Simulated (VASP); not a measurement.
A run of VASP 6.6.1 is set up as follows.

INCAR

```
PREC = Accurate
ENCUT = 450
EDIFF = 1E-7
ISMEAR = 0
SIGMA = 0.005
LREAL = False
LASPH = True
NELM = 120
ALGO = Normal
ISIF = 2
LWAVE = False
LCHARG = False
GGA = PE
IBRION = 2
NSW = 100
EDIFFG = -0.01
ISYM = 0
GGA_COMPAT = False
NELMIN = 4
NELMDL = -8
```

The input KPOINTS:

```
regular mesh
0
Gamma
  1 1 1
```

POSCAR

```
WCl6
1.0
   15.5518221961      0.0000000000      0.0000000000
    0.0000000000     15.5984616229      0.0000000000
    0.0000000000      0.0000000000     15.5822276076
W Cl
1 6
Direct
    0.5008284713      0.4992622457      0.5002958929
    0.6463436933      0.5002092391      0.4991578227
    0.3536563067      0.4991664347      0.5008395962
    0.4996236506      0.6474011263      0.4993127415
    0.4995766806      0.3525988737      0.5013624549
    0.4990767559      0.4995438941      0.6470337786
    0.4998111425      0.5000280723      0.3529662214
```

Potentials or basis: VASP PAW PBE potentials, release 64 (W_sv, Cl).

The run is started by

```bash
$ cat potpaw_PBE.64/W_sv/POTCAR potpaw_PBE.64/Cl/POTCAR > POTCAR
$ mpirun -np 1 vasp_gam > vasp.out
```

Task: What does it give for the energy gained by relaxing?

Result: 3.8 meV/atom.

Task: Predict the gap between the frontier levels.

Result: 2.14 eV.

The path:
```csv
step,energy change (eV),largest force (eV/Å),pressure (GPa)
1,0.0000,0.6593,0.06
2,-0.0227,0.3033,-0.01
3,-0.0232,0.2333,0.00
4,-0.0256,0.0842,-0.01
5,-0.0256,0.0576,-0.01
6,-0.0262,0.0392,-0.01
7,-0.0265,0.0406,0.00
8,-0.0267,0.0267,0.00
9,-0.0267,0.0344,0.00
10,-0.0267,0.0067,-0.01
```

Caveat: spin-orbit coupling is left out, which moves the levels of the heavy elements.

Time and hardware: the PBE relaxation behind this (7 atoms in its input) needed 77 min of wall time on one MPI rank of Intel Xeon 8259CL. The host was shared, so the time is rough.
